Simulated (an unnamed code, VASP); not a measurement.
# InAs in VASP and in the unnamed code

```
In As
1.0
     0.00000    2.84143    2.84143
     2.84143    0.00000    2.84143
     2.84143    2.84143    0.00000
In As
1 1
Cartesian
  0.0000 0.0000 0.0000
  2.8414 2.8414 2.8414
```

Alike in both runs: task single point; functional PBE; k mesh 6 × 6 × 6; occupations gaussian, width 0.001 eV; no spin polarisation.

|  | VASP | unnamed code |
| --- | --- | --- |
| version | VASP 6.6.1 | unnamed code |
| potentials or method | VASP PAW PBE potentials, release 64 (In_d, As) | plane waves |
| plane-wave cutoff (eV) | 500 | 420 |
| valence electrons in the cell | 18 | 28 |

|  | VASP | unnamed code | unnamed code less VASP |
| --- | --- | --- | --- |
| pressure (GPa) | 2.6 | 2.5 | -0.15 |

VASP's potentials hold 18 valence electrons a cell and the unnamed code's 28, so a difference there can come from the potentials and not from the codes.

Cost of the runs:

- unnamed code: 0.84 s of wall time on 4 threads of an Arm Neoverse N1, started by `dft run input.yaml --threads 4 --pin off --max-ram 3686MiB --backend cpu --events-out ev --progress --plain --runs-dir out`.

Each time is that of a single run on a host shared with other jobs, which can slow it. A time includes anything else that the run computed. The unnamed code was a development build. These times show the scale of the cost.
